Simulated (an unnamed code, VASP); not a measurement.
## One calculation of Sc2SnSe5, two programs

File INCAR:

```
SYSTEM = Sc2SnSe5
PREC = Accurate
ENCUT = 600
EDIFF = 1E-6
ISMEAR = 0
SIGMA = 0.15
LREAL = .FALSE.
LASPH = .TRUE.
NELM = 100
ALGO = Normal
ISIF = 3
LWAVE = .FALSE.
LCHARG = .FALSE.
GGA = PE
IBRION = 2
NSW = 36
EDIFFG = -0.08
```

KPOINTS

```
Automatic mesh
0
G
  4 4 4
  0 0 0
```

POSCAR

```
Sc2SnSe5
1.0
   -2.3909355200      2.3909355200      8.5680086500
    2.3909355200     -2.3909355200      8.5680086500
    2.3909355200      2.3909355200     -8.5680086500
Sc Sn Se
2 1 5
Direct
    0.2465661300      0.2465661300      0.0000000000
    0.7534338700      0.7534338700      0.0000000000
    0.5000000000      0.5000000000      0.0000000000
    0.6459534000      0.1459534000      0.5000000000
    0.3540466000      0.8540466000      0.5000000000
    0.1459534000      0.6459534000      0.5000000000
    0.8540466000      0.3540466000      0.5000000000
    0.0000000000      0.0000000000      0.0000000000
```

Input for the unnamed code:

```yaml
crystal:
  lattice:
    - [-2.39093552, 2.39093552, 8.56800865]
    - [2.39093552, -2.39093552, 8.56800865]
    - [2.39093552, 2.39093552, -8.56800865]
  atoms:
    - { symbol: Sc, position: [0.24656613, 0.24656613, 0.0] }
    - { symbol: Sc, position: [0.75343387, 0.75343387, 0.0] }
    - { symbol: Sn, position: [0.5, 0.5, 0.0] }
    - { symbol: Se, position: [0.6459534, 0.1459534, 0.5] }
    - { symbol: Se, position: [0.3540466, 0.8540466, 0.5] }
    - { symbol: Se, position: [0.1459534, 0.6459534, 0.5] }
    - { symbol: Se, position: [0.8540466, 0.3540466, 0.5] }
    - { symbol: Se, position: [0.0, 0.0, 0.0] }
basis:
  ecutwfc: 420
kpoints:
  mp_grid: { grid: [4, 4, 4] }
hamiltonian:
  xc: pbe
scf:
  occupations: { method: gaussian, width: 0.15 }
  lower_state_search: "off"
output:
  forces: true
  stress: true
  eigenvalues: true
relax:
  adjacent_minimum: "off"
  f_tol: 0.08
  max_steps: 16
  cell: { stress_tol: 0.8 }
```

Change from the starting cell: species swapped into the CeAl2Pd5 type (I4/mmm, No. 139).

Alike in both runs: task relaxation of cell and atoms; functional PBE; k mesh 4 × 4 × 4; occupations gaussian, width 0.15 eV; no spin polarisation.

```csv
,VASP,unnamed code
version,VASP 6.6.1,unnamed code
potentials or method,"VASP PAW PBE potentials, release 64 (Sc_sv, Sn_d, Se)","scalar-relativistic, plane waves, PAW"
plane-wave cutoff (eV),600,420
valence electrons in the cell,66,116
```

|  | VASP | unnamed code | unnamed code less VASP |
| --- | --- | --- | --- |
| gap on the k mesh at the Fermi level, each at its own relaxed structure (eV) | none | none | - |
| relaxed volume (Å³/atom) | 22.12 | 21.95 | -0.173 |
| relaxed length of the cell vector where the two differ most in proportion (Å) | 8.250 | 8.199 | -0.0510 |

A gap of «none» marks a metal or a gap that the smearing closes. VASP's potentials hold 66 valence electrons a cell and the unnamed code's 116, so a difference there can come from the potentials and not from the codes.

The k mesh is coarse, so the values compare programs but aren't converged.

How long it took:

- unnamed code: 47 s of wall time on 1 thread of an Intel Xeon 6975P-C (Granite Rapids), started by `dft run input.yaml --threads 1 --pin off --max-ram 2560MiB --backend cpu --events-out ev --progress --plain --runs-dir out`.

Each time is that of a single run on a shared host, so it is rough. The unnamed code's time covers its whole relaxation, of 7 steps. The unnamed code was a development build. These times show the scale of the cost.
